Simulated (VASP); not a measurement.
## Co: relaxation of cell and atoms with PBE

Co:

```xyz
1
Lattice="-1.4041 1.4041 1.4041 1.4041 -1.4041 1.4041 1.4041 1.4041 -1.4041" Properties=species:S:1:pos:R:3 pbc="T T T"
Co    0.0000    0.0000    0.0000
```

```yaml
Program: VASP 6.6.1
Task: relaxation of cell and atoms
Functional: PBE
Potentials_or_basis: VASP PAW PBE potentials, release 64 (Co)
Cutoff: 600 eV
k_mesh: 16 × 16 × 16
Occupations: fermi-dirac, width 0.1 eV
Spin: no spin polarisation
Dipole_correction: no
Further_INCAR_settings: ALGO = Normal; EDIFF = 1e-07; IBRION = 2; EDIFFG = -0.01; NSW = 80; ISIF = 3
```

- Relaxed volume: 10.54 Å³/atom
- Relaxed cell: a = 2.393 Å, b = 2.393 Å, c = 2.393 Å, α = 109.47°, β = 109.47°, γ = 109.47°
- Space group after relaxing (to 0.05 Å): Im-3m (No. 229)
- Energy gained by relaxing: 17.9 meV/atom
- Ionic steps: 3
- Pressure after relaxing: -0.1 GPa

Step by step:
```
step  energy change (eV)  largest force (eV/Å)  pressure (GPa)  volume (Å³)
   1              0.0000                0.0000          -10.24        11.07
   2              0.0064                0.0000           14.66         9.98
   3             -0.0179                0.0000           -0.10        10.54
```

Final structure:
```xyz
1
Lattice="-1.3814 1.3814 1.3814 1.3814 -1.3814 1.3814 1.3814 1.3814 -1.3814" Properties=species:S:1:pos:R:3 pbc="T T T"
Co    0.0000    0.0000    0.0000
```

Levels at points of the mesh, in eV from the Fermi level:
```tsv
k point	band 1	band 2	band 3	band 4	band 5	band 6	band 7	band 8
(0.00, 0.00, 0.00)	-8.92	-1.83	-1.83	-1.83	-0.28	-0.28	26.08	26.08
(0.50, 0.00, 0.00)	-4.64	-2.95	-0.32	-0.08	0.41	0.90	7.74	19.18
(0.50, 0.50, 0.50)	-4.30	-4.30	0.62	0.62	0.62	10.31	10.31	10.31
```

It took 32 s on 1 thread of Intel Xeon 6975P-C (shared host), peak memory 0.14 GiB.

Caveat: the run has no spin polarisation. Spin polarisation is off, so any magnetic state and its effect on volume and gap are missing.
